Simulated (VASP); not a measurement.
# SnO (P4/nmm) in VASP: further runs

Aim: see how the results for SnO move with the level of theory and the settings. Levels: BLYP+D3(BJ), revPBE. Tasks: single point.

Everything below comes from runs of VASP 6.6.1. Logs are shortened: lines on timing, memory, paths and dates and some standing lists are left out, and cuts for length are marked.

## (1) The cell of the first run

The structure is tetragonal, space group P4/nmm (No. 129). The conventional cell has a = 3.873 Å, b = 3.873 Å, c = 4.811 Å, α = 90.00°, β = 90.00°, γ = 90.00°. Sn (site symmetry 4mm) has 4 O at 2.26 Å within 3.0 Å. O (site symmetry -4m2) has 4 Sn at 2.26 Å and 4 O at 2.74 Å within 3.0 Å.

## (2) Single point, BLYP+D3(BJ)

File INCAR:

```
SYSTEM = SnO
PREC = Accurate
ENCUT = 1340
EDIFF = 1E-6
ISMEAR = -1
SIGMA = 0.05
LREAL = .False.
LASPH = .True.
NELM = 120
ALGO = Normal
ISIF = 2
LWAVE = .False.
LCHARG = .False.
GGA = B5
ALDAX = 1.0
AGGAX = 1.0
AGGAC = 1.0
ALDAC = 0.0
IVDW = 12
VDW_S6 = 1.0
VDW_S8 = 2.6996
VDW_A1 = 0.4298
VDW_A2 = 4.2359
NBANDS = 28
GGA_COMPAT = .False.
```

File KPOINTS:

```
regular mesh
0
Gamma
  7 7 6
  0 0 0
```

File POSCAR:

```
SnO
1.0
    3.8731849246      0.0000000000      0.0000000000
    0.0000000000      3.8731849246      0.0000000000
    0.0000000000      0.0000000000      4.8108172940
Sn O
2 2
Direct
    0.5000000000      0.0000000000      0.7589931565
    0.0000000000      0.5000000000      0.2410068435
    0.0000000000      0.0000000000      0.0000000000
    0.5000000000      0.5000000000      0.0000000000
```

Potentials or basis: VASP PAW PBE potentials, release 64 (Sn_d, O_h).

Run with:

```console
$ cat potpaw_PBE.64/Sn_d/POTCAR potpaw_PBE.64/O_h/POTCAR > POTCAR
$ mpirun -np 1 vasp_std > vasp.out
```

OUTCAR:

```text
SYSTEM = SnO
   PREC = Accurate
   ENCUT = 1340
   EDIFF = 1E-6
   ISMEAR = -1
   LREAL = .False.
   LASPH = .True.
   NELM = 120
   ISIF = 2
   GGA = B5
   IVDW = 12
 IVDW          = 12

 ion  position               nearest neighbor table
   1  0.500  0.000  0.759-   3 2.26   4 2.26   4 2.26   3 2.26   2 3.59   2 3.59   2 3.59   2 3.59
                             2 3.70   2 3.70   2 3.70   2 3.70
   2  0.000  0.500  0.241-   3 2.26   4 2.26   3 2.26   4 2.26   1 3.59   1 3.59   1 3.59   1 3.59
                             1 3.70   1 3.70   1 3.70   1 3.70
   3  0.000  0.000  0.000-   1 2.26   2 2.26   2 2.26   1 2.26
   4  0.500  0.500  0.000-   1 2.26   2 2.26   1 2.26   2 2.26

  LATTYP: Found a simple tetragonal cell.
 ALAT       =     3.8731849246
 C/A-ratio  =     1.2420830370

  Lattice vectors:

 A1 = (   3.8731849246,   0.0000000000,   0.0000000000)
 A2 = (   0.0000000000,   3.8731849246,   0.0000000000)
 A3 = (   0.0000000000,   0.0000000000,   4.8108172940)

Analysis of symmetry for initial positions (statically):
=====================================================================
 Subroutine PRICEL returns:
 Original cell was already a primitive cell.

 Routine SETGRP: Setting up the symmetry group for a
 simple tetragonal supercell.

 Subroutine GETGRP returns: Found 16 space group operations
 (whereof  8 operations were pure point group operations)
 out of a pool of 16 trial point group operations.

The static configuration has the point symmetry D_2d.
 The point group associated with its full space group is D_4h.

Analysis of symmetry for dynamics (positions and initial velocities):
=====================================================================
 Subroutine PRICEL returns:
 Original cell was already a primitive cell.

 Routine SETGRP: Setting up the symmetry group for a
 simple tetragonal supercell.

 Subroutine GETGRP returns: Found 16 space group operations
 (whereof  8 operations were pure point group operations)
 out of a pool of 16 trial point group operations.

The dynamic configuration has the point symmetry D_2d.
 The point group associated with its full space group is D_4h.

 Subroutine INISYM returns: Found 16 space group operations
 (whereof  8 operations are pure point group operations),
 and found     1 'primitive' translations

----------------------------------------------------------------------------------------

                                     Primitive cell

  volume of cell :      72.1698

  direct lattice vectors                    reciprocal lattice vectors
     3.873184925  0.000000000  0.000000000     0.258185452  0.000000000  0.000000000
[... 94 lines left out ...]
   IBRION =     -1    ionic relax: 0-MD 1-quasi-New 2-CG
   NFREE  =      0    steps in history (QN), initial steepest desc. (CG)
   ISIF   =      2    stress and relaxation
   ISYM   =      2    0-nonsym 1-usesym 2-fastsym
   POTIM  = 0.5000    time-step for ionic-motion
   TEBEG  =    0.0;   TEEND  =   0.0 temperature during run
   PSTRESS=    0.0 pullay stress
   NELECT =      40.0000    total number of electrons
   NUPDOWN=      -1.0000    fix difference up-down
   EMIN   =  10.00;   EMAX   =-10.00  energy-range for DOS
   EFERMI =   0.00;   METHOD = LEGACY
   ISMEAR =    -1;   SIGMA  =   0.05  broadening in eV -4-tet -1-fermi 0-gaus
   EFERMI_NEDOS =   21; number of points for ismear=-14 and -15
   IALGO  =     38    algorithm
   IMIX   =      4    mixing-type and parameters
     AMIX     =   0.40;   BMIX     =  1.00
     AMIX_MAG =   1.60;   BMIX_MAG =  1.00
  volume/ion in A,a.u.               =      18.04       121.76
  Fermi-wavevector in a.u.,A,eV,Ry     =   1.344755  2.541218 24.604300  1.808365
  Thomas-Fermi vector in A             =   2.472723
   LORBIT       =      0    0 simple, 1 ext, 2 COOP (PROOUT), +10 PAW based schemes
   GGA     = B5    functional components
   LHFCALC =     F    Hartree Fock is set to
   AEXX    =    0.0000 exact exchange contribution
   IVDW    =    12    specifies the selected vdW correction
   LEPSILON=     F    determine dielectric tensor
   LRPA    =     F    only Hartree local field effects (RPA)
 non-spin polarized calculation
  energy-cutoff  :     1340.00
  volume of cell :       72.17
 maximum number of plane-waves:      8097
 NGX is ok and might be reduce to    48

 number of electron      40.0000003 magnetization

 Free energy of the ion-electron system (eV)
  ---------------------------------------------------
  ext. energy  EPLUGINS =         0.00000000
  ---------------------------------------------------
  free energy    TOTEN  =       -21.01742153 eV

  energy without entropy =      -21.01737254  energy(sigma->0) =      -21.01739704

 E-fermi :   7.4837     XC(G=0):  -9.5728

 val. band max:        7.1853528075   @ k =   0.0000   0.0000   0.0000
 cond. band min:       7.7848580911   @ k =   0.4286   0.4286   0.0000
 fundamental gap:      0.5995052836
 Fermi energy:         7.4836514084

 k-point     1 :       0.0000    0.0000    0.0000
  band No.  band energies     occupation
      1     -14.4856      2.00000
      2     -14.1328      2.00000
      3     -14.1328      2.00000
      4     -14.1241      2.00000
      5     -14.0957      2.00000
      6     -14.0870      2.00000
[... 733 lines left out ...]
     27      16.3725      0.00000
     28      17.1655      0.00000

 [... further k-points ...]

------------------------ aborting loop because EDIFF is reached ----------------------------------------

 Edisp (eV)   -2.07913

 E8    (eV) :    -1.5254

  FORCE on cell =-STRESS in cart. coord.  units (eV):
  Direction    XX          YY          ZZ          XY          YZ          ZX
  --------------------------------------------------------------------------------------
  -------------------------------------------------------------------------------------
  Total       0.06838     0.06838     0.08778     0.00000     0.00000     0.00000
  in kB       1.51806     1.51806     1.94863     0.00000     0.00000     0.00000
  external pressure =        1.66 kB  Pullay stress =        0.00 kB

 VOLUME and BASIS-vectors are now :
 -----------------------------------------------------------------------------
  energy-cutoff  :     1340.00
  volume of cell :       72.17
      direct lattice vectors                 reciprocal lattice vectors
     3.873184925  0.000000000  0.000000000     0.258185452  0.000000000  0.000000000
     0.000000000  3.873184925  0.000000000     0.000000000  0.258185452  0.000000000
     0.000000000  0.000000000  4.810817294     0.000000000  0.000000000  0.207864888

 POSITION                                       TOTAL-FORCE (eV/Angst)
 -----------------------------------------------------------------------------------
      1.93659      0.00000      3.65138        -0.000000      0.000000     -0.087304
      0.00000      1.93659      1.15944         0.000000      0.000000      0.087304
      0.00000      0.00000      0.00000         0.000000      0.000000      0.000000
      1.93659      1.93659      0.00000         0.000000      0.000000      0.000000
 -----------------------------------------------------------------------------------
    total drift:                                0.000000      0.000000      0.000000

  FREE ENERGIE OF THE ION-ELECTRON SYSTEM (eV)
  ---------------------------------------------------
  free  energy   TOTEN  =       -23.0965498777 eV

  energy  without entropy=      -23.0965008823  energy(sigma->0) =      -23.09652538
```

OSZICAR:

```text
N       E                     dE             d eps       ncg     rms          rms(c)
DAV:   1     0.581925676521E+03    0.58193E+03   -0.33671E+04  2264   0.388E+03
DAV:   2     0.103526992508E+03   -0.47840E+03   -0.46137E+03  2256   0.836E+02
DAV:   3    -0.122189537685E+02   -0.11575E+03   -0.11096E+03  2788   0.249E+02
DAV:   4    -0.250601910621E+02   -0.12841E+02   -0.12618E+02  2652   0.784E+01
DAV:   5    -0.255234699083E+02   -0.46328E+00   -0.46233E+00  2392   0.156E+01    0.130E+01
DAV:   6    -0.210432239968E+02    0.44802E+01   -0.19586E+01  3704   0.481E+01    0.527E+00
DAV:   7    -0.210445424918E+02   -0.13185E-02   -0.27068E+00  2604   0.958E+00    0.262E+00
DAV:   8    -0.210250604742E+02    0.19482E-01   -0.37924E-01  2724   0.414E+00    0.850E-01
DAV:   9    -0.210165228886E+02    0.85376E-02   -0.51221E-02  3616   0.219E+00    0.280E-01
DAV:  10    -0.210179980197E+02   -0.14751E-02   -0.86489E-03  3080   0.909E-01    0.184E-01
DAV:  11    -0.210173821210E+02    0.61590E-03   -0.27826E-03  3524   0.476E-01    0.159E-02
DAV:  12    -0.210174215075E+02   -0.39387E-04   -0.35980E-04  2332   0.122E-01    0.189E-02
DAV:  13    -0.210174224712E+02   -0.96371E-06   -0.15167E-05  2904   0.344E-02    0.106E-02
DAV:  14    -0.210174215341E+02    0.93707E-06   -0.36226E-06  2044   0.194E-02
   1 F= -.23096550E+02 E0= -.23096525E+02  d E =-.489955E-04
```

stdout:

```text
POSCAR found type information on POSCAR SnO
 POSCAR found :  2 types and       4 ions
 scaLAPACK will be used
 -----------------------------------------------------------------------------
|                                                                             |
|                                                                             |
|     You enforced a specific xc type in the INCAR file but a different       |
|     I HOPE YOU KNOW WHAT YOU ARE DOING!                                     |
|                                                                             |
 -----------------------------------------------------------------------------

 LDA part: xc-table for (Slater(with rela. corr.)+VWN5), standard interpolation
 POSCAR, INCAR and KPOINTS ok, starting setup
 FFT: planning ... GRIDC
 FFT: planning ... GRID_SOFT
 FFT: planning ... GRID
 WAVECAR not read
 entering main loop
```

Run time: 7.3 min. Hardware: 1 thread of AMD EPYC 7R43 (Zen 3), shared host; peak memory 0.48 GiB.

Results:

| Item | Value |
| --- | --- |
| Free energy | -23.0965 eV |
| Pressure | 0.2 GPa |
| Largest force | 0.087 eV/Å |
| Band gap on the k mesh | 0.60 eV (least direct gap 2.20 eV) |
| Dispersion energy per atom | -0.520 eV |

Forces on the atoms (eV/Å):
```
Sn   0.000  0.000 -0.087
Sn   0.000  0.000  0.087
O    0.000  0.000  0.000
O    0.000  0.000  0.000
```

Caveat: semilocal functionals underestimate gaps, and a narrow one can read as zero; the PAW data sets were made with another functional, which shifts forces and pressure a little; spin-orbit coupling is left out, which moves the levels of the heavy elements. A k mesh can miss the band edges.

## (3) Single point, revPBE

This run uses another cell than the first one, of 20.45 Å³/atom.

File INCAR:

```
SYSTEM = SnO
ALGO     = Normal         ! electronic algorithm
EDIFF    = 1E-6           ! SCF threshold, eV
ENCUT    = 1340           ! plane-wave cutoff, eV
GGA      = RE             ! functional
GGA_COMPAT= .False.      
ISIF     = 2              ! what is computed and relaxed
ISMEAR   = -1             ! smearing method
LASPH    = .True.         ! aspherical terms in the spheres
LCHARG   = .False.        ! write CHGCAR
LREAL    = .False.        ! projectors in reciprocal space
LWAVE    = .False.        ! write WAVECAR
NBANDS   = 28             ! bands
NELM     = 120            ! most SCF steps
PREC     = Accurate       ! precision mode
SIGMA    = 0.05           ! smearing width, eV
```

File KPOINTS:

```
k-points
0
Gamma
  7 7 6
  0 0 0
```

File POSCAR:

```
SnO
1.0
    3.8996012942      0.0000000000      0.0000000000
    0.0000000000      3.8996012942      0.0000000000
    0.0000000000      0.0000000000      5.3799140318
Sn O
2 2
Direct
    0.5000000000      0.0000000000      0.7837663450
    0.0000000000      0.5000000000      0.2162336550
    0.0000000000      0.0000000000      0.0000000000
    0.5000000000      0.5000000000      0.0000000000
```

Potentials or basis: VASP PAW PBE potentials, release 64 (Sn_d, O_h).

Run with:

```console
$ cat potpaw_PBE.64/Sn_d/POTCAR potpaw_PBE.64/O_h/POTCAR > POTCAR
$ mpirun -np 1 vasp_std > vasp.out
```

Run time: 6.5 min. Hardware: 1 thread of AMD EPYC 7R43 (Zen 3), shared host; peak memory 0.53 GiB.

It converged, with:

```
Free energy            : -21.4585 eV
Pressure               : 0.1 GPa
Largest force          : 0.068 eV/Å
Band gap on the k mesh : 1.20 eV (least direct gap 1.80 eV)
```

Forces in eV/Å, atoms in the order of the input:
```
Sn   0.000  0.000 -0.068
Sn   0.000  0.000  0.068
O    0.000  0.000  0.000
O    0.000  0.000  0.000
```

Levels at points of the mesh, in eV from the valence-band top:
```tsv
k point	band 18	band 19	band 20	band 21	band 22	band 23
(0.00, 0.00, 0.00)	-2.68	-2.68	0.00	1.80	3.75	5.29
(0.00, 0.00, 0.50)	-2.69	-2.69	-1.72	1.85	3.75	3.75
```

Caveat: the PAW data sets were made with another functional, which shifts forces and pressure a little; spin-orbit coupling is left out, which moves the levels of the heavy elements. A k mesh can miss the band edges.

## (4) Single point, BLYP+D3(BJ)

File INCAR:

```
SYSTEM = SnO
PREC = Accurate ; ENCUT = 520
EDIFF = 1E-7 ; ISMEAR = -1
SIGMA = 0.05 ; LREAL = .FALSE.
LASPH = .TRUE. ; NELM = 100
ALGO = Normal ; ISIF = 2
LWAVE = .FALSE. ; LCHARG = .FALSE.
GGA = B5 ; ALDAX = 1.0
AGGAX = 1.0 ; AGGAC = 1.0
ALDAC = 0.0 ; IVDW = 12
VDW_S6 = 1.0 ; VDW_S8 = 2.6996
VDW_A1 = 0.4298 ; VDW_A2 = 4.2359
NBANDS = 28
```

File KPOINTS:

```
regular mesh
0
G
  7 7 6
  0 0 0
```

File POSCAR:

```
SnO
1.0
    3.8731849218      0.0000000000      0.0000000000
    0.0000000000      3.8731849218      0.0000000000
    0.0000000000      0.0000000000      4.8108172785
Sn O
2 2
Direct
    0.5000000000      0.0000000000      0.7589931552
    0.0000000000      0.5000000000      0.2410068448
    0.0000000000      0.0000000000      0.0000000000
    0.5000000000      0.5000000000      0.0000000000
```

Potentials or basis: VASP PAW PBE potentials, release 64 (Sn_d, O).

Run with:

```console
$ cat potpaw_PBE.64/Sn_d/POTCAR potpaw_PBE.64/O/POTCAR > POTCAR
$ mpirun -np 1 vasp_std > vasp.out
```

It took 55 s on 1 thread of Intel Xeon 6975P-C (Granite Rapids), shared host; peak memory 0.22 GiB.

The run converged. Its results:

- Free energy: -23.0822 eV
- Pressure: 0.2 GPa
- Largest force: 0.094 eV/Å
- Band gap on the k mesh: 0.60 eV (least direct gap 2.20 eV)
- Dispersion energy per atom: -0.520 eV

Forces in eV/Å, atoms in the order of the input:
```
Sn   0.000  0.000 -0.094
Sn   0.000  0.000  0.094
O    0.000  0.000  0.000
O    0.000  0.000  0.000
```

Levels at points of the mesh, in eV from the valence-band top:
```csv
k point,band 16,band 17,band 18,band 19,band 20,band 21,band 22,band 23,band 24,band 25
"(0.00, 0.00, 0.00)",-5.73,-3.08,-2.83,-2.83,0.00,2.25,4.66,4.66,4.71,5.87
"(0.00, 0.00, 0.50)",-3.15,-3.07,-2.85,-2.85,-1.83,1.86,3.03,3.03,3.70,8.04
```

Caveat: semilocal functionals underestimate gaps, and a narrow one can read as zero; the PAW data sets were made with another functional, which shifts forces and pressure a little; spin-orbit coupling is left out, which moves the levels of the heavy elements.

## (5) Summary

| level | potentials or basis | cell | cutoff (eV) | gap on the mesh (eV) | pressure (GPa) | largest force (eV/Å) |
| --- | --- | --- | --- | --- | --- | --- |
| BLYP+D3(BJ) | VASP PAW PBE potentials, release 64 (Sn_d, O_h) | a = 3.873, b = 3.873, c = 4.811 Å, 4 atoms, atomic positions A | 1340 | 0.60 | 0.2 | 0.09 |
| revPBE | VASP PAW PBE potentials, release 64 (Sn_d, O_h) | a = 3.900, b = 3.900, c = 5.380 Å, 4 atoms, atomic positions B | 1340 | 1.20 | 0.1 | 0.07 |
| BLYP+D3(BJ) | VASP PAW PBE potentials, release 64 (Sn_d, O) | a = 3.873, b = 3.873, c = 4.811 Å, 4 atoms, atomic positions A | 520 | 0.60 | 0.2 | 0.09 |

Alike in all rows: task single point; no spin polarisation; k mesh 7 × 7 × 6; smearing fermi-dirac 0.05 eV.

Caveats: the PAW data sets were made with another functional, which shifts forces and pressure a little; spin-orbit coupling is left out, which moves the levels of the heavy elements; semilocal functionals underestimate gaps, and a narrow one can read as zero (at least some runs).

Absolute energies hang on the potentials; compare differences alone.
